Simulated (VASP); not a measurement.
Cd, 1 atom in the cell. It takes space group Im-3m (No. 229, cubic). Conventional cell: a = 3.739 Å, b = 3.739 Å, c = 3.739 Å, α = 90.00°, β = 90.00°, γ = 90.00°. Cd (site symmetry m-3m) has 14 Cd at 3.24 to 3.74 Å within 4.3 Å. This isn't the form of Cd at room conditions, which is hcp.

| Quantity | Value |
| --- | --- |
| Program | VASP 6.6.1 |
| Task | single point |
| Functional | revpbe exchange, lda correlation |
| Potentials or basis | VASP PAW PBE potentials, release 64 (Cd) |
| Cutoff | 500 eV |
| k mesh | 10 × 10 × 10 |
| Occupations | methfessel-paxton, width 0.15 eV |
| Spin | collinear spin |
| Starting moments | [0.5] μB |
| Dipole correction | no |
| Further INCAR settings | ALGO = Normal; EDIFF = 1e-06; NBANDS = 16 |

Potentials or basis: VASP PAW PBE potentials, release 64 (Cd).

The run is started by

```console
$ cat potpaw_PBE.64/Cd/POTCAR > POTCAR
$ mpirun -np 1 vasp_std > vasp.out
```

Hardware: 1 thread of Intel Xeon 8259CL, on a shared host.

Problem. How long does it take, and how much memory?

Solution. It took 49 s on 1 thread of Intel Xeon 8259CL, with other jobs on the host, peak memory 0.16 GiB. Counts: scf iterations 14, k points 47.
